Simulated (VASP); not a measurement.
# GeSe5 (F-43m) in VASP: a series of runs, part 2 of 2

VASP 6.6.1. The steps go on from the part before.

### 3 Relaxation of cell and atoms, PBE

This run uses another cell than the first one, of 26.85 Å³/atom.

INCAR reads:

```
SYSTEM = GeSe5
PREC = Accurate ; ENCUT = 500
EDIFF = 1E-7 ; ISMEAR = 0
SIGMA = 0.2 ; LREAL = .FALSE.
LASPH = .TRUE. ; NELM = 120
ALGO = Normal ; ISIF = 3
LWAVE = .FALSE. ; LCHARG = .FALSE.
GGA = PE ; IBRION = 2
NSW = 36 ; EDIFFG = -0.08
GGA_COMPAT = .FALSE. ; NELMIN = 4
```

KPOINTS reads:

```
Automatic mesh
0
G
  3 3 3
  0 0 0
```

POSCAR reads:

```
GeSe5
1.0
    0.0000000000      4.3187038500      4.3187038500
    4.3187038500      0.0000000000      4.3187038500
    4.3187038500      4.3187038500      0.0000000000
Ge Se
1 5
Direct
    0.0000000000      0.0000000000      0.0000000000
    0.2500000000      0.2500000000      0.2500000000
    0.1250000000      0.6250000000      0.6250000000
    0.6250000000      0.6250000000      0.6250000000
    0.6250000000      0.1250000000      0.6250000000
    0.6250000000      0.6250000000      0.1250000000
```

Potentials or basis: VASP PAW PBE potentials, release 64 (Ge_d, Se).

On the command line:

```
cat potpaw_PBE.64/Ge_d/POTCAR potpaw_PBE.64/Se/POTCAR > POTCAR
mpirun -np 1 vasp_std > vasp.out
```

OUTCAR:

```text
SYSTEM = GeSe5
   PREC = Accurate
   ENCUT = 500
   EDIFF = 1E-7
   ISMEAR = 0
   LREAL = .FALSE.
   LASPH = .TRUE.
   NELM = 120
   ISIF = 3
   GGA = PE
   IBRION = 2
   NSW = 36
   EDIFFG = -0.08
   NELMIN = 4

 ion  position               nearest neighbor table
   1  0.000  0.000  0.000-
   2  0.250  0.250  0.250-
   3  0.125  0.625  0.625-
   4  0.625  0.625  0.625-
   5  0.625  0.125  0.625-
   6  0.625  0.625  0.125-

  LATTYP: Found a face centered cubic cell.
 ALAT       =     8.6374077000

  Lattice vectors:

 A1 = (   0.0000000000,   4.3187038500,   4.3187038500)
 A2 = (   4.3187038500,   0.0000000000,   4.3187038500)
 A3 = (   4.3187038500,   4.3187038500,   0.0000000000)

Analysis of symmetry for initial positions (statically):
=====================================================================
 Subroutine PRICEL returns:
 Original cell was already a primitive cell.

 Routine SETGRP: Setting up the symmetry group for a
 face centered cubic supercell.

 Subroutine GETGRP returns: Found 24 space group operations
 (whereof 24 operations were pure point group operations)
 out of a pool of 48 trial point group operations.

The static configuration has the point symmetry T_d .

Analysis of symmetry for dynamics (positions and initial velocities):
=====================================================================
 Subroutine PRICEL returns:
 Original cell was already a primitive cell.

 Routine SETGRP: Setting up the symmetry group for a
 face centered cubic supercell.

 Subroutine GETGRP returns: Found 24 space group operations
 (whereof 24 operations were pure point group operations)
 out of a pool of 48 trial point group operations.

The dynamic configuration has the point symmetry T_d .

 Subroutine INISYM returns: Found 24 space group operations
 (whereof 24 operations are pure point group operations),
 and found     1 'primitive' translations

----------------------------------------------------------------------------------------

[... 70 lines left out ...]
   PREC   = accura    normal or accurate (medium, high low for compatibility)
   ISTART =      0    job   : 0-new  1-cont  2-samecut
   ICHARG =      2    charge: 1-file 2-atom 10-const
   ISPIN  =      1    spin polarized calculation?
   LNONCOLLINEAR =      F non collinear calculations
   LSORBIT =      F    spin-orbit coupling
   LASPH  =      T    aspherical Exc in radial PAW
   ENCUT  =  500.0 eV  36.75 Ry    6.06 a.u.  11.14 11.14 11.14*2*pi/ulx,y,z
   NELM   =    120;   NELMIN=  4; NELMDL= -5     # of ELM steps
   EDIFF  = 0.1E-06   stopping-criterion for ELM
   LREAL  =      F    real-space projection
   EDIFFG = -.8E-01   stopping-criterion for IOM
   NSW    =     36    number of steps for IOM
   IBRION =      2    ionic relax: 0-MD 1-quasi-New 2-CG
   NFREE  =      1    steps in history (QN), initial steepest desc. (CG)
   ISIF   =      3    stress and relaxation
   ISYM   =      2    0-nonsym 1-usesym 2-fastsym
   POTIM  = 0.5000    time-step for ionic-motion
   TEBEG  =    0.0;   TEEND  =   0.0 temperature during run
   PSTRESS=    0.0 pullay stress
   NELECT =      44.0000    total number of electrons
   NUPDOWN=      -1.0000    fix difference up-down
   EMIN   =  10.00;   EMAX   =-10.00  energy-range for DOS
   EFERMI =   0.00;   METHOD = LEGACY
   ISMEAR =     0;   SIGMA  =   0.20  broadening in eV -4-tet -1-fermi 0-gaus
   EFERMI_NEDOS =   21; number of points for ismear=-14 and -15
   IALGO  =     38    algorithm
   IMIX   =      4    mixing-type and parameters
     AMIX     =   0.40;   BMIX     =  1.00
     AMIX_MAG =   1.60;   BMIX_MAG =  1.00
  volume/ion in A,a.u.               =      26.85       181.19
  Fermi-wavevector in a.u.,A,eV,Ry     =   1.062174  2.007218 15.350276  1.128213
  Thomas-Fermi vector in A             =   2.197616
   LORBIT       =      0    0 simple, 1 ext, 2 COOP (PROOUT), +10 PAW based schemes
   GGA     = PE    functional components
   LHFCALC =     F    Hartree Fock is set to
   AEXX    =    0.0000 exact exchange contribution
   IVDW    =     0    specifies the selected vdW correction
   LEPSILON=     F    determine dielectric tensor
   LRPA    =     F    only Hartree local field effects (RPA)
 conjugate gradient relaxation of ions
 non-spin polarized calculation
 Gauss-broadening in eV      SIGMA  =   0.20
  energy-cutoff  :      500.00
  volume of cell :      161.10
 maximum number of plane-waves:      4105
 NGX is ok and might be reduce to    48

--------------------------------------- Ionic step        1  -------------------------------------------

 number of electron      44.0000013 magnetization

 Free energy of the ion-electron system (eV)
  ---------------------------------------------------
  ext. energy  EPLUGINS =         0.00000000
  ---------------------------------------------------
  free energy    TOTEN  =       -16.87773103 eV

  energy without entropy =      -16.62168877  energy(sigma->0) =      -16.74970990

 E-fermi :   2.6956     XC(G=0):  -9.3468

 val. band max:        2.6499371258   @ k =   0.3333   0.0000   0.0000
 cond. band min:       2.7979351789   @ k =   0.3333   0.0000   0.0000
 fundamental gap:      0.1479980531
 Fermi energy:         2.6955996774
[... 436 lines left out ...]
--------------------------------------- Ionic step        6  -------------------------------------------

 number of electron      44.0000006 magnetization

 Free energy of the ion-electron system (eV)
  ---------------------------------------------------
  ext. energy  EPLUGINS =         0.00000000
  ---------------------------------------------------
  free energy    TOTEN  =       -17.86507388 eV

  energy without entropy =      -17.76740925  energy(sigma->0) =      -17.81624156

 E-fermi :   4.7429     XC(G=0): -10.2329

 val. band max:        4.6832576039   @ k =   0.3333   0.0000   0.0000
 cond. band min:       4.9456548461   @ k =   0.3333   0.0000   0.0000
 fundamental gap:      0.2623972422
 Fermi energy:         4.7429071767
[... 147 lines left out ...]
  FREE ENERGIE OF THE ION-ELECTRON SYSTEM (eV)
  ---------------------------------------------------
  free  energy   TOTEN  =       -17.8650738777 eV

  energy  without entropy=      -17.7674092465  energy(sigma->0) =      -17.81624156

 reached required accuracy - stopping structural energy minimisation
```

CONTCAR:

```text
GeSe5
   1.00000000000000
    -0.0000000000000000    4.0414761353466435    4.0414761353466435
     4.0414761353466435   -0.0000000000000000    4.0414761353466435
     4.0414761353466435    4.0414761353466435    0.0000000000000000
  Ge              Se
     1     5
Direct
     1.0000000000000000    0.0000000000000000    0.0000000000000000
     0.2500000000000000    0.2500000000000000    0.2500000000000000
     0.1443305700322757    0.6185564766559081    0.6185564766559081
     0.6185564766559081    0.6185564766559081    0.6185564766559081
     0.6185564766559081    0.1443305700322757    0.6185564766559081
     0.6185564766559081    0.6185564766559081    0.1443305700322757

  0.00000000E+00  0.00000000E+00  0.00000000E+00
  0.00000000E+00  0.00000000E+00  0.00000000E+00
  0.00000000E+00  0.00000000E+00  0.00000000E+00
  0.00000000E+00  0.00000000E+00  0.00000000E+00
  0.00000000E+00  0.00000000E+00  0.00000000E+00
  0.00000000E+00  0.00000000E+00  0.00000000E+00
```

Run time: 3.1 min. Hardware: 1 thread of Intel Xeon (Emerald Rapids), shared host; peak memory 0.34 GiB.

What came out:

```
Free energy                           : -17.8651 eV
Relaxed volume                        : 22.00 Å³/atom
Relaxed cell                          : a = 5.716 Å, b = 5.716 Å, c = 5.716 Å, α = 60.00°, β = 60.00°, γ = 60.00°
Space group after relaxing (to 0.1 Å) : F-43m (No. 216)
Energy gained by relaxing             : 164.6 meV/atom
Ionic steps                           : 6
Pressure after relaxing               : -0.4 GPa
Band gap on the k mesh                : zero (bands 22 and 23 overlap by 1.62 eV)
```

The path:
```tsv
step	energy change (eV)	largest force (eV/Å)	pressure (GPa)	volume (Å³)
1	0.0000	0.2711	-7.31	161.10
2	-0.8672	0.5245	-1.62	134.21
3	-0.8920	0.5515	0.15	129.97
4	-0.9463	0.4120	0.40	129.43
5	-0.9801	0.0413	1.04	128.69
6	-0.9873	0.0085	-0.39	132.02
```

Final structure:
```
CELL_PARAMETERS angstrom
0.00000 4.04148 4.04148
4.04148 0.00000 4.04148
4.04148 4.04148 0.00000
ATOMIC_POSITIONS crystal
Ge 0.00000 0.00000 0.00000
Se 0.25000 0.25000 0.25000
Se 0.14433 0.61856 0.61856
Se 0.61856 0.61856 0.61856
Se 0.61856 0.14433 0.61856
Se 0.61856 0.61856 0.14433
```

Caveat: the k points lie up to 0.45 Å⁻¹ apart in the final cell, too coarse for converged energies and pressures of a metal; the volume moved by over 15 % at a fixed basis, so the end points are rough.

### 4 Single point, PBE

This run uses another cell than the first one, of 36.50 Å³/atom.

INCAR reads:

```
SYSTEM = GeSe5
PREC = Accurate ; ENCUT = 500
EDIFF = 1E-6 ; ISMEAR = 0
SIGMA = 0.2 ; LREAL = .FALSE.
LASPH = .TRUE. ; NELM = 120
ALGO = Normal ; ISIF = 2
LWAVE = .FALSE. ; LCHARG = .FALSE.
GGA = PE ; NBANDS = 31
GGA_COMPAT = .FALSE.
```

KPOINTS reads:

```
regular mesh
0
G
  3 3 3
  0 0 0
```

POSCAR reads:

```
GeSe5
1.0
    0.0000000000      4.7843557145      4.7843557145
    4.7843557145      0.0000000000      4.7843557145
    4.7843557145      4.7843557145      0.0000000000
Ge Se
1 5
Direct
    0.5000000000      0.5000000000      0.5000000000
    0.6426678119      0.6426678119      0.6426678119
    0.6426678119      0.6426678119      0.0719965643
    0.6426678119      0.0719965643      0.6426678119
    0.0719965643      0.6426678119      0.6426678119
    0.2500000000      0.2500000000      0.2500000000
```

On the command line:

```
cat potpaw_PBE.64/Ge_d/POTCAR potpaw_PBE.64/Se/POTCAR > POTCAR
mpirun -np 1 vasp_std > vasp.out
```

Run time: 43 s. Hardware: 1 thread of Intel Xeon 8481C, shared host; peak memory 0.33 GiB.

Results (log left out):

| Property | Result |
| --- | --- |
| Free energy | -17.6317 eV |
| Pressure | 0.0 GPa |
| Largest force | 0.121 eV/Å |
| Band gap on the k mesh | zero (bands 22 and 23 overlap by 0.31 eV) |

Forces in eV/Å, atoms in the order of the input:
```
Ge   0.000  0.000  0.000
Se   0.070  0.070  0.070
Se  -0.070 -0.070  0.070
Se  -0.070  0.070 -0.070
Se   0.070 -0.070 -0.070
Se   0.000  0.000  0.000
```

Levels at points of the mesh, in eV from the Fermi level:
```csv
k point,band 20,band 21,band 22,band 23,band 24,band 25
"(0.00, 0.00, 0.00)",0.03,0.27,0.27,0.27,0.59,0.59
```

Caveat: the k points lie up to 0.38 Å⁻¹ apart.

### 5 Relaxation of cell and atoms, PBE

This run uses another cell than the first one, of 31.81 Å³/atom.

INCAR reads:

```
SYSTEM = GeSe5
PREC = Accurate
ENCUT = 500
EDIFF = 1E-7
ISMEAR = 0
SIGMA = 0.2
LREAL = .False.
LASPH = .True.
NELM = 120
ALGO = Normal
ISIF = 3
LWAVE = .False.
LCHARG = .False.
GGA = PE
IBRION = 2
NSW = 36
EDIFFG = -0.08
GGA_COMPAT = .False.
NELMIN = 4
```

KPOINTS reads:

```
Automatic mesh
0
Gamma
  3 3 3
  0 0 0
```

POSCAR reads:

```
GeSe5
1.0
    0.0000000000      4.5695788800      4.5695788800
    4.5695788800      0.0000000000      4.5695788800
    4.5695788800      4.5695788800      0.0000000000
Ge Se
1 5
Direct
    0.5000000000      0.5000000000      0.5000000000
    0.6380504400      0.6380504400      0.6380504400
    0.6380504400      0.6380504400      0.0858486800
    0.6380504400      0.0858486800      0.6380504400
    0.0858486800      0.6380504400      0.6380504400
    0.2500000000      0.2500000000      0.2500000000
```

On the command line:

```
cat potpaw_PBE.64/Ge_d/POTCAR potpaw_PBE.64/Se/POTCAR > POTCAR
mpirun -np 1 vasp_std > vasp.out
```

Wall time 4.9 min (1 thread of Intel Xeon 8481C, shared host); peak memory 0.33 GiB.

The run converged. Its results:

```yaml
Free_energy: -17.6282 eV
Relaxed_volume: 36.78 Å³/atom
Relaxed_cell: a = 6.783 Å, b = 6.783 Å, c = 6.783 Å, α = 60.00°, β = 60.00°, γ = 60.00°
Space_group_after_relaxing_to_0.1_Å: F-43m (No. 216)
Energy_gained_by_relaxing: 134.9 meV/atom
Ionic_steps: 5
Pressure_after_relaxing: -0.2 GPa
Largest_force_after_relaxing: 0.076 eV/Å
Band_gap_on_the_k_mesh: zero (bands 22 and 23 overlap by 0.30 eV)
```

Forces on the atoms (eV/Å):
```
Ge   0.000  0.000  0.000
Se   0.044  0.044  0.044
Se  -0.044 -0.044  0.044
Se  -0.044  0.044 -0.044
Se   0.044 -0.044 -0.044
Se   0.000  0.000  0.000
```

The path:
```csv
step,energy change (eV),largest force (eV/Å),pressure (GPa),volume (Å³)
1,0.0000,2.2359,7.10,190.84
2,-0.7364,0.1989,-1.55,232.45
3,-0.8095,0.0939,-0.05,219.44
4,-0.8097,0.0850,-0.13,220.04
5,-0.8096,0.0757,-0.21,220.66
```

Final structure:
```xyz
6
Lattice="0.0000 4.7962 4.7962 4.7962 0.0000 4.7962 4.7962 4.7962 0.0000" Properties=species:S:1:pos:R:3 pbc="T T T"
Ge    4.7962    4.7962    4.7962
Se    6.1693    6.1693    6.1693
Se    3.4231    3.4231    6.1693
Se    3.4231    6.1693    3.4231
Se    6.1693    3.4231    3.4231
Se    2.3981    2.3981    2.3981
```

Levels at points of the mesh, in eV from the Fermi level:
```csv
k point,band 18,band 19,band 20,band 21,band 22,band 23,band 24,band 25,band 26
"(0.00, 0.00, 0.00)",-0.53,-0.53,-0.08,0.26,0.26,0.26,0.59,0.59,0.59
```

Caveat: the k points lie up to 0.38 Å⁻¹ apart in the final cell; the volume moved by over 15 % at a fixed basis, so the end points are rough; the relaxation stopped at a loose force limit of 0.08 eV/Å, so its end isn't a converged minimum.

### 6 The runs side by side

| task | cell | gap on the mesh (eV) | pressure (GPa) | relaxed volume (Å³/atom) | largest force (eV/Å) |
| --- | --- | --- | --- | --- | --- |
| single point | a = 5.697 Å, angles 60.0°, 6 atoms, atomic positions A | none | 0.2 | - | 0.07 |
| relaxation of cell and atoms | relaxed from a = 6.108 Å, angles 60.0°, 6 atoms, atomic positions B | none | -0.4 | 22.00 | - |
| single point | a = 6.766 Å, angles 60.0°, 6 atoms, atomic positions C | none | 0.0 | - | 0.12 |
| relaxation of cell and atoms | relaxed from a = 6.462 Å, angles 60.0°, 6 atoms, atomic positions D | none | -0.2 | 36.78 | 0.08 |

Alike in all rows: level PBE; potentials or basis VASP PAW PBE potentials, release 64 (Ge_d, Se); no spin polarisation; k mesh 3 × 3 × 3; cutoff (eV) 500; smearing gaussian 0.2 eV.

Caveats: all runs use coarse meshes; the volume moved by over 15 % at a fixed basis, so the end points are rough (at least some runs); the relaxation stopped at a loose force limit of 0.08 eV/Å, so its end isn't a converged minimum (at least some runs).

Total energies depend on the potentials used, so only differences within one code and one set of settings carry meaning.

The gap in the log of VASP goes by the Fermi energy; the results here count the filled bands.